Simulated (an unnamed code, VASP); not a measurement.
One calculation of C, two programs

```
CELL_PARAMETERS angstrom
0.00000 1.85474 1.64073
1.85474 0.00000 1.64073
1.85474 1.85474 0.00000
ATOMIC_POSITIONS crystal
C 0.50000 0.50000 0.50000
C 0.75000 0.75000 0.75000
```

Change from the starting cell: strain +0.040 along x and y, -0.080 along z, atoms carried along.

Alike in both runs: task single point; functional r2SCAN; k mesh 12 × 12 × 12; occupations gaussian, width 0.05 eV; no spin polarisation.

|  | VASP | unnamed code |
| --- | --- | --- |
| version | VASP 6.6.1 | unnamed code |
| potentials or method | VASP PAW PBE potentials, release 64 (C_h) | scalar-relativistic, plane waves, PAW |
| plane-wave cutoff (eV) | 1430 | 500 |
| valence electrons in the cell | 8 | 8 |

VASP gave:

* gap on the k mesh at the Fermi level (eV): 1.29
* least direct gap on the mesh (eV): 3.83
* pressure (GPa): -0.4
* traceless stress, the component that is largest in VASP (GPa): 70.66

Which values does the unnamed code return?

gap on the k mesh at the Fermi level (eV): 1.29; least direct gap on the mesh (eV): 3.83; pressure (GPa): 0.2; traceless stress, the component that is largest in VASP (GPa): 70.49.

VASP's potentials were made for PBE, not for r2SCAN. The functional is the same, so the differences come from potentials, cutoffs and numerics.

How long it took:

|  | VASP | unnamed code |
| --- | --- | --- |
| wall time | not given | 2.7 s |
| run on | 1 core | 1 thread |
| processor | Intel Xeon Platinum 8259CL (Skylake/Cascade Lake) | Intel Xeon Platinum 8259CL (Skylake/Cascade Lake) |
| launch command | `mpirun -np 1 vasp_std > vasp.out` | `dft run input.yaml --threads 1 --pin off --max-ram 2560MiB --backend cpu --events-out ev --progress --plain --runs-dir out` |

Each run was timed once on a host shared with other jobs, which can slow it. A run may also have computed things that aren't shown. The unnamed code was a development build. These times show the scale of the cost.
